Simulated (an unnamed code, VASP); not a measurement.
**One calculation of GaN, two programs**

```
Ga N
1.0
     3.36232    0.00000    0.00000
    -1.68116    2.91186    0.00000
     0.00000    0.00000    2.96225
Ga N
1 1
Cartesian
  0.0000 0.0000 2.8814
  0.0000 0.0000 1.2352
```

Alike in both runs: task relaxation of cell and atoms; functional PBE; k mesh 6 × 6 × 6; occupations gaussian, width 0.1 eV; no spin polarisation.

|  | VASP | unnamed code |
| --- | --- | --- |
| version | VASP 6.6.1 | unnamed code |
| potentials or method | VASP PAW PBE potentials, release 64 (Ga_d, N_h), cutoff 1330 eV | scalar-relativistic, plane waves, PAW |
| valence electrons in the cell | 18 | 18 |

```csv
,VASP,unnamed code,unnamed code less VASP
"gap on the k mesh at the Fermi level, each at its own relaxed structure (eV)",0.52,0.84,+0.321
relaxed volume (Å³/atom),27.83,32.68,+4.846
relaxed length of the cell vector where the two differ most in proportion (Å),4.360,4.719,+0.3591
```

One of these differences is far larger than is usual between the two programs; its cause wasn't traced.

Noted on VASP's run: the volume moved by over 15 %.

Run times:

- unnamed code: 41 s of wall time on 1 thread of an Intel Xeon Platinum 8259CL (Skylake/Cascade Lake), started by `dft run input.yaml --threads 1 --pin off --max-ram 2560MiB --backend cpu --events-out ev --progress --plain --runs-dir out`.

Each run was timed once on a shared host, so it is rough. The unnamed code's time covers its whole relaxation, of 19 steps. The unnamed code was a development build.
